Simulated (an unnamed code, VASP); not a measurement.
**YIn3N4: VASP beside the unnamed code**

```
In Y N
1.0
     3.68807    0.00000    0.00000
    -1.84404    3.19396    0.00000
     0.00000    0.00000   11.68477
In Y N
3 1 4
Cartesian
  0.0000 2.1293 0.0424
  0.0000 2.1293 5.7692
  1.8440 1.0647 2.9042
  1.8440 1.0647 8.6990
  0.0000 2.1293 2.2605
  0.0000 2.1293 7.9749
  1.8440 1.0647 5.1254
  1.8440 1.0647 11.0423
```

Alike in both runs: task single point; functional r2SCAN; k mesh 6 × 6 × 2; no spin polarisation.

```csv
,VASP,unnamed code
version,VASP 6.6.1,unnamed code
potentials or method,"VASP PAW PBE potentials, release 64 (In_d, Y_sv, N)","plane waves, PAW"
plane-wave cutoff (eV),520,500
occupations,"gaussian, width 0.01 eV",fixed
valence electrons in the cell,70,70
```

|  | VASP | unnamed code | unnamed code less VASP |
| --- | --- | --- | --- |
| gap on the k mesh at the Fermi level (eV) | 0.50 | 0.49 | -0.014 |
| pressure (GPa) | -6.6 | -6.8 | -0.24 |
| traceless stress, the component that is largest in VASP (GPa) | 0.23 | 0.21 | -0.029 |
| rms of the force components (eV/Å) | 0.050 | 0.048 | -0.0023 |

VASP's potentials were made for PBE, not for r2SCAN. Atom by atom the forces differ by 0.007 eV/Å (rms over components).

Run times:

|  | VASP | unnamed code |
| --- | --- | --- |
| wall time | not given | 7.9 s |
| run on | 1 core | 2 threads |
| processor | Intel Xeon 6975P-C (Granite Rapids) | Arm Neoverse V2 |
| launch command | `mpirun -np 1 vasp_std > vasp.out` | `dft run input.yaml --threads 2 --pin off --max-ram 3686MiB --backend cpu --events-out ev --progress --plain --runs-dir out` |

Each time is that of a single run on a host shared with other jobs, which can slow it. A time includes anything else that the run computed. The unnamed code was a development build.
